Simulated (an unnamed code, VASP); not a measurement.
Sc2GaSbAs2: VASP beside the unnamed code

```
Sc Ga Sb As
1.0
     4.43649    0.00000    0.00000
     0.00000    4.43649    0.00000
     0.00000    0.00000    8.11661
Sc Ga Sb As
2 1 1 2
Cartesian
  0.0000 2.2182 0.0000
  2.2182 0.0000 0.0000
  0.0000 0.0000 4.0583
  2.2182 2.2182 4.0583
  0.0000 0.0000 1.5650
  0.0000 0.0000 6.5516
```

Alike in both runs: functional PBE; k mesh 8 × 8 × 6; occupations gaussian, width 0.1 eV; no spin polarisation.

The unnamed code relaxed the structure, and its values are those at the end. VASP's run is a single point on that final structure, the one shown.

|  | VASP | unnamed code |
| --- | --- | --- |
| version | VASP 6.6.1 | unnamed code |
| potentials or method | VASP PAW PBE potentials, release 64 (Sc_sv, Ga_d, Sb, As) | scalar-relativistic, plane waves, PAW |
| plane-wave cutoff (eV) | 520 | 420 |
| valence electrons in the cell | 50 | 80 |

VASP gave:

```
gap on the k mesh at the Fermi level (eV) : none
pressure (GPa)                            : 0.1
rms of the force components (eV/Å)        : 0.009
```

Q: What did the unnamed code give for the same quantities?

A: gap on the k mesh at the Fermi level (eV): none; pressure (GPa): 0.0; rms of the force components (eV/Å): 0.002.

A gap of «none» marks a metal or a gap that the smearing closes. VASP's potentials hold 50 valence electrons a cell and the unnamed code's 80, so a difference there can come from the potentials and not from the codes.

Neither program's run includes spin-orbit coupling.

Run times:

|  | VASP | unnamed code |
| --- | --- | --- |
| wall time | not given | 135 s |
| run on | 1 core | 1 thread |
| processor | Intel Xeon 8259CL | Arm Neoverse V2 |
| launch command | `mpirun -np 1 vasp_std > vasp.out` | `dft run input.yaml --threads 1 --pin off --max-ram 2560MiB --backend cpu --events-out ev --progress --plain --runs-dir out` |

Each time is that of a single run on a shared host, so it is rough. The unnamed code's time covers its whole relaxation, of 5 steps. The unnamed code was a development build. These times show the scale of the cost.
